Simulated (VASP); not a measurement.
Runs of VASP 6.6.1 on Be. The structure is that of space group P6_3/mmc (No. 194), or close to it. The cells are those of the table. 

| task | cell | gap on the mesh (eV) | pressure (GPa) |
| --- | --- | --- | --- |
| relaxation of shape and atoms at fixed volume | relaxed from a = 2.216, b = 2.216, c = 3.497 Å, angles 90.0, 90.0, 120.0°, 2 atoms | none | 8.6 |
| single point | a = 2.239, b = 2.239, c = 3.534 Å, angles 90.0, 90.0, 120.0°, 2 atoms | none | 4.1 |
| single point | a = 2.286, b = 2.286, c = 3.599 Å, angles 90.0, 90.0, 120.0°, 2 atoms | none | (a) |
| relaxation of cell and atoms | relaxed from a = 2.285, b = 2.285, c = 3.584 Å, angles 90.0, 90.0, 120.0°, 2 atoms | none | 0.0 |
| relaxation of shape and atoms at fixed volume | relaxed from a = 2.191, b = 2.191, c = 3.462 Å, angles 90.0, 90.0, 120.0°, 2 atoms | none | 13.7 |
| single point | a = 2.309, b = 2.309, c = 3.630 Å, angles 90.0, 90.0, 120.0°, 2 atoms | none | -6.4 |
| relaxation of shape and atoms at fixed volume | relaxed from a = 2.240, b = 2.240, c = 3.531 Å, angles 90.0, 90.0, 120.0°, 2 atoms | none | 4.1 |

Alike in all rows: level PBE; potentials or basis VASP PAW PBE potentials, release 64 (Be); no spin polarisation; k mesh 21 × 21 × 12; cutoff (eV) 600; smearing methfessel-paxton 0.2 eV.

Q: Estimate the missing entries.

A: (a) -3.3.

Caveats: the cell stands under tension (at least some runs); the cell stands under pressure (at least some runs).

A gap of «none» marks levels without a gap at the run's occupations.

Wall-clock times with 2 atoms in the input: PBE single point (3 runs), 18 to 60 s each; PBE cell relaxation (4 runs), 25 to 74 s each. They ran on one MPI rank of various AMD EPYC and Intel Xeon processors. Launch command: `mpirun -np 1 vasp_std > vasp.out`. Each time covers all that its run computed. The hosts were shared with other jobs.
